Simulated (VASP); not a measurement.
# Te (P2_12_12) in VASP: single point with r2SCAN

Aim: the single point of Te with r2SCAN.

Everything below comes from runs of VASP 6.6.1. Logs are shortened: lines on timing, memory, paths and dates and some standing lists are left out, and cuts for length are marked.

## 1. The cell of the first run

It takes space group P2_12_12 (No. 18, orthorhombic). The conventional cell has a = 4.665 Å, b = 9.404 Å, c = 3.107 Å, α = 90.00°, β = 90.00°, γ = 90.00°. Te (site symmetry 1) has 6 Te at 2.89 to 3.67 Å within 3.8 Å.

## 2. Single point, r2SCAN

The input, POSCAR:

```
Te
1.0
    4.6650289154      0.0000000000      0.0000000000
    0.0000000000      9.4039915754      0.0000000000
    0.0000000000      0.0000000000      3.1072902245
Te
4
Direct
    0.8092215736      0.1208722826      0.0008735368
    0.6907784264      0.6208722826      0.9991264632
    0.1907784264      0.8791277174      0.0008735368
    0.3092215736      0.3791277174      0.9991264632
```

The input, INCAR.step1:

```
PREC     = Accurate       # precision mode
ENCUT    = 550            # plane-wave cutoff, eV
ISMEAR   = 0              # smearing method
SIGMA    = 0.1            # smearing width, eV
LREAL    = False          # projectors in reciprocal space
LASPH    = True           # aspherical terms in the spheres
NELM     = 120            # most SCF steps
NBANDS   = 20             # bands
GGA      = PE             # functional
ALGO     = Normal         # electronic algorithm
EDIFF    = 1E-5           # SCF threshold, eV
LWAVE    = True           # write WAVECAR
LCHARG   = False          # write CHGCAR
GGA_COMPAT= False
```

The input, INCAR.step2:

```
PREC     = Accurate       # precision mode
ENCUT    = 550            # plane-wave cutoff, eV
EDIFF    = 1E-6           # SCF threshold, eV
ISMEAR   = 0              # smearing method
SIGMA    = 0.1            # smearing width, eV
LREAL    = False          # projectors in reciprocal space
LASPH    = True           # aspherical terms in the spheres
NELM     = 120            # most SCF steps
ALGO     = Normal         # electronic algorithm
ISIF     = 2              # what is computed and relaxed
LWAVE    = False          # write WAVECAR
LCHARG   = False          # write CHGCAR
METAGGA  = R2SCAN         # meta-GGA
LMIXTAU  = True         
NBANDS   = 20             # bands
ISTART   = 1            
GGA_COMPAT= False
```

The input, KPOINTS:

```
Automatic mesh
0
Gamma
  8 6 16
```

Potentials or basis: VASP PAW PBE potentials, release 64 (Te).

Started as:

```
$ cat potpaw_PBE.64/Te/POTCAR > POTCAR
$ cp INCAR.step1 INCAR
$ mpirun -np 1 vasp_std > vasp.out
$ cp INCAR.step2 INCAR
$ mpirun -np 1 vasp_std > vasp.out
```

OUTCAR:

```text
PREC = Accurate
   ENCUT = 550
   EDIFF = 1E-6
   ISMEAR = 0
   LREAL = False
   LASPH = True
   NELM = 120
   ISIF = 2
   METAGGA = R2SCAN
   ISTART = 1

 ion  position               nearest neighbor table
   1  0.809  0.121  0.001-   3 2.89   4 3.37   4 3.37   3 3.67
   2  0.691  0.621  0.999-   4 2.89   3 3.37   3 3.37   4 3.67
   3  0.191  0.879  0.001-   1 2.89   2 3.37   2 3.37   1 3.67
   4  0.309  0.379  0.999-   2 2.89   1 3.37   1 3.37   2 3.67

  LATTYP: Found a simple orthorhombic cell.
 ALAT       =     3.1072902245
 B/A-ratio  =     1.5013174111
 C/A-ratio  =     3.0264284621

  Lattice vectors:

 A1 = (   0.0000000000,   0.0000000000,   3.1072902245)
 A2 = (   4.6650289154,   0.0000000000,   0.0000000000)
 A3 = (   0.0000000000,   9.4039915754,   0.0000000000)

Analysis of symmetry for initial positions (statically):
=====================================================================
 Subroutine PRICEL returns:
 Original cell was already a primitive cell.

 Routine SETGRP: Setting up the symmetry group for a
 simple orthorhombic supercell.

 Subroutine GETGRP returns: Found  4 space group operations
 (whereof  2 operations were pure point group operations)
 out of a pool of  8 trial point group operations.

The static configuration has the point symmetry C_2 .
 The point group associated with its full space group is D_2 .

Analysis of symmetry for dynamics (positions and initial velocities):
=====================================================================
 Subroutine PRICEL returns:
 Original cell was already a primitive cell.

 Routine SETGRP: Setting up the symmetry group for a
 simple orthorhombic supercell.

 Subroutine GETGRP returns: Found  4 space group operations
 (whereof  2 operations were pure point group operations)
 out of a pool of  8 trial point group operations.

The dynamic configuration has the point symmetry C_2 .
 The point group associated with its full space group is D_2 .

 Subroutine INISYM returns: Found  4 space group operations
 (whereof  2 operations are pure point group operations),
 and found     1 'primitive' translations

----------------------------------------------------------------------------------------

                                     Primitive cell

[... 91 lines left out ...]
   LASPH  =      T    aspherical Exc in radial PAW
   ENCUT  =  550.0 eV  40.42 Ry    6.36 a.u.   8.92 17.98  5.94*2*pi/ulx,y,z
   NELM   =    120;   NELMIN=  2; NELMDL=  0     # of ELM steps
   EDIFF  = 0.1E-05   stopping-criterion for ELM
   LREAL  =      F    real-space projection
   EDIFFG = 0.1E-04   stopping-criterion for IOM
   NSW    =      0    number of steps for IOM
   IBRION =     -1    ionic relax: 0-MD 1-quasi-New 2-CG
   NFREE  =      0    steps in history (QN), initial steepest desc. (CG)
   ISIF   =      2    stress and relaxation
   ISYM   =      2    0-nonsym 1-usesym 2-fastsym
   POTIM  = 0.5000    time-step for ionic-motion
   TEBEG  =    0.0;   TEEND  =   0.0 temperature during run
   PSTRESS=    0.0 pullay stress
   NELECT =      24.0000    total number of electrons
   NUPDOWN=      -1.0000    fix difference up-down
   EMIN   =  10.00;   EMAX   =-10.00  energy-range for DOS
   EFERMI =   0.00;   METHOD = LEGACY
   ISMEAR =     0;   SIGMA  =   0.10  broadening in eV -4-tet -1-fermi 0-gaus
   EFERMI_NEDOS =   21; number of points for ismear=-14 and -15
   IALGO  =     38    algorithm
   IMIX   =      4    mixing-type and parameters
     AMIX     =   0.40;   BMIX     =  1.00
     AMIX_MAG =   1.60;   BMIX_MAG =  1.00
  volume/ion in A,a.u.               =      34.08       229.98
  Fermi-wavevector in a.u.,A,eV,Ry     =   0.917549  1.733916 11.454685  0.841896
  Thomas-Fermi vector in A             =   2.042530
   LORBIT       =      0    0 simple, 1 ext, 2 COOP (PROOUT), +10 PAW based schemes
   METAGGA = R2SCAN    functional components
   LHFCALC =     F    Hartree Fock is set to
   AEXX    =    0.0000 exact exchange contribution
   IVDW    =     0    specifies the selected vdW correction
   LEPSILON=     F    determine dielectric tensor
   LRPA    =     F    only Hartree local field effects (RPA)
 non-spin polarized calculation
 Gauss-broadening in eV      SIGMA  =   0.10
  energy-cutoff  :      550.00
  volume of cell :      136.32
 maximum number of plane-waves:      4028
 NGX is ok and might be reduce to    36

 number of electron      24.0000000 magnetization

 Free energy of the ion-electron system (eV)
  ---------------------------------------------------
  ext. energy  EPLUGINS =         0.00000000
  ---------------------------------------------------
  free energy    TOTEN  =      -101.36595708 eV

  energy without entropy =     -101.35898523  energy(sigma->0) =     -101.36247116

 E-fermi :   5.7291     XC(G=0):  -9.5015

 val. band max:        5.7229237030   @ k =   0.2500   0.0000   0.3125
 cond. band min:       5.7413983308   @ k =   0.2500   0.1667   0.4375
 fundamental gap:      0.0184746279
 Fermi energy:         5.7291474452

 k-point     1 :       0.0000    0.0000    0.0000
  band No.  band energies     occupation
      1      -8.3718      2.00000
      2      -7.3980      2.00000
      3      -6.6787      2.00000
      4      -5.0136      2.00000
      5       0.6942      2.00000
      6       1.4279      2.00000
[... 541 lines left out ...]
     19      14.0004      0.00000
     20      14.4342      0.00000

 [... further k-points ...]

------------------------ aborting loop because EDIFF is reached ----------------------------------------

  FORCE on cell =-STRESS in cart. coord.  units (eV):
  Direction    XX          YY          ZZ          XY          YZ          ZX
  --------------------------------------------------------------------------------------
  -------------------------------------------------------------------------------------
  Total       -0.0226072      0.0122171     -0.0072855      0.0000000      0.0000000      0.0000000
  in kB       -0.2657105      0.1435924     -0.0856288      0.0000000      0.0000000      0.0000000
  external PRESSURE =      -0.0692490 kB  Pullay stress =       0.0000000 kB

 VOLUME and BASIS-vectors are now :
 -----------------------------------------------------------------------------
  energy-cutoff  :      550.00
  volume of cell :      136.32
      direct lattice vectors                 reciprocal lattice vectors
     4.665028915  0.000000000  0.000000000     0.214360944  0.000000000  0.000000000
     0.000000000  9.403991575  0.000000000     0.000000000  0.106337824  0.000000000
     0.000000000  0.000000000  3.107290224     0.000000000  0.000000000  0.321823817

 POSITION                                       TOTAL-FORCE (eV/Angst)
 -----------------------------------------------------------------------------------
      3.77504      1.13668      0.00271        -0.006489      0.012582     -0.001535
      3.22250      5.83868      3.10458         0.006489      0.012582      0.001535
      0.88999      8.26731      0.00271         0.006489     -0.012582     -0.001535
      1.44253      3.56531      3.10458        -0.006489     -0.012582      0.001535
 -----------------------------------------------------------------------------------
    total drift:                               -0.000000     -0.000000      0.000000

  FREE ENERGIE OF THE ION-ELECTRON SYSTEM (eV)
  ---------------------------------------------------
  free  energy   TOTEN  =      -101.3659570798 eV

  energy  without entropy=     -101.3589852316  energy(sigma->0) =     -101.36247116
```

OUTCAR.step1:

```text
PREC = Accurate
   ENCUT = 550
   ISMEAR = 0
   LREAL = False
   LASPH = True
[... 784 lines left out ...]
      3.77504      1.13668      0.00271        -0.101095      0.103929     -0.001569
      3.22250      5.83868      3.10458         0.101095      0.103929      0.001569
      0.88999      8.26731      0.00271         0.101095     -0.103929     -0.001569
      1.44253      3.56531      3.10458        -0.101095     -0.103929      0.001569
 -----------------------------------------------------------------------------------
    total drift:                               -0.000000     -0.000000      0.000000

  FREE ENERGIE OF THE ION-ELECTRON SYSTEM (eV)
  ---------------------------------------------------
  free  energy   TOTEN  =       -12.3769886669 eV

  energy  without entropy=      -12.3691964406  energy(sigma->0) =      -12.37309255
```

OSZICAR.step1:

```text
N       E                     dE             d eps       ncg     rms          rms(c)
DAV:   1     0.104993059715E+03    0.10499E+03   -0.90584E+03  7200   0.101E+03
DAV:   2    -0.455509736887E+01   -0.10955E+03   -0.10615E+03  9808   0.145E+02
DAV:   3    -0.122224029099E+02   -0.76673E+01   -0.75885E+01  9020   0.414E+01
DAV:   4    -0.123722816981E+02   -0.14988E+00   -0.14980E+00  8772   0.663E+00
DAV:   5    -0.123759607404E+02   -0.36790E-02   -0.36790E-02  8752   0.106E+00    0.139E+01
DAV:   6    -0.123729335681E+02    0.30272E-02   -0.17348E-02  8192   0.657E-01    0.870E+00
DAV:   7    -0.123772046101E+02   -0.42710E-02   -0.32452E-02  8048   0.914E-01    0.279E-01
DAV:   8    -0.123769015443E+02    0.30307E-03   -0.39542E-03  7824   0.304E-01    0.129E-01
DAV:   9    -0.123769543489E+02   -0.52805E-04   -0.16554E-04  8816   0.688E-02    0.781E-02
DAV:  10    -0.123769865320E+02   -0.32183E-04   -0.39890E-05  7764   0.329E-02    0.682E-03
DAV:  11    -0.123769886669E+02   -0.21349E-05   -0.26433E-06  5064   0.891E-03
   1 F= -.12376989E+02 E0= -.12373093E+02  d E =-.779223E-02
```

Run time: 9.1 min. Hardware: 1 thread of Intel Xeon 6975P-C (Granite Rapids), shared host; peak memory 0.54 GiB.

What came out:

| Item | Value |
| --- | --- |
| Free energy | -101.3660 eV |
| Pressure | 0.0 GPa |
| Largest force | 0.014 eV/Å |
| Band gap on the k mesh | zero (bands 12 and 13 overlap by 3.52 eV) |

Forces on the atoms (eV/Å):
```
Te  -0.006  0.013 -0.002
Te   0.006  0.013  0.002
Te   0.006 -0.013 -0.002
Te  -0.006 -0.013  0.002
```

Levels at points of the mesh, in eV from the Fermi level:
| k point | band 8 | band 9 | band 10 | band 11 | band 12 | band 13 | band 14 | band 15 | band 16 | band 17 |
| --- | --- | --- | --- | --- | --- | --- | --- | --- | --- | --- |
| (0.00, 0.00, 0.00) | -2.64 | -2.43 | -2.15 | 0.95 | 1.26 | 2.11 | 2.88 | 2.97 | 3.53 | 4.69 |
| (0.50, 0.00, 0.00) | -2.90 | -2.35 | -2.35 | 2.22 | 2.22 | 2.83 | 2.83 | 3.85 | 3.85 | 7.32 |
| (0.00, 0.50, 0.00) | -3.09 | -1.60 | -1.60 | 0.40 | 0.40 | 2.40 | 2.40 | 4.23 | 4.23 | 4.25 |
| (0.50, 0.50, 0.00) | -4.66 | -0.22 | -0.22 | 0.99 | 0.99 | 2.83 | 2.83 | 3.85 | 3.85 | 7.88 |
| (0.00, 0.00, 0.50) | -3.58 | -3.35 | -2.54 | -1.00 | -0.65 | -0.42 | -0.31 | 2.79 | 3.01 | 4.50 |
| (0.50, 0.00, 0.50) | -4.50 | -4.02 | -4.02 | -1.04 | -1.04 | -0.37 | -0.37 | 2.75 | 2.75 | 3.94 |
| (0.00, 0.50, 0.50) | -4.06 | -2.85 | -2.85 | -1.19 | -1.19 | 0.20 | 0.20 | 2.40 | 2.40 | 4.48 |
| (0.50, 0.50, 0.50) | -4.51 | -3.44 | -3.44 | -2.67 | -2.67 | 1.58 | 1.58 | 2.88 | 2.88 | 3.52 |

Caveat: the PAW data sets were made with another functional, which shifts forces and pressure a little; spin-orbit coupling is left out, which moves the levels of the heavy elements.
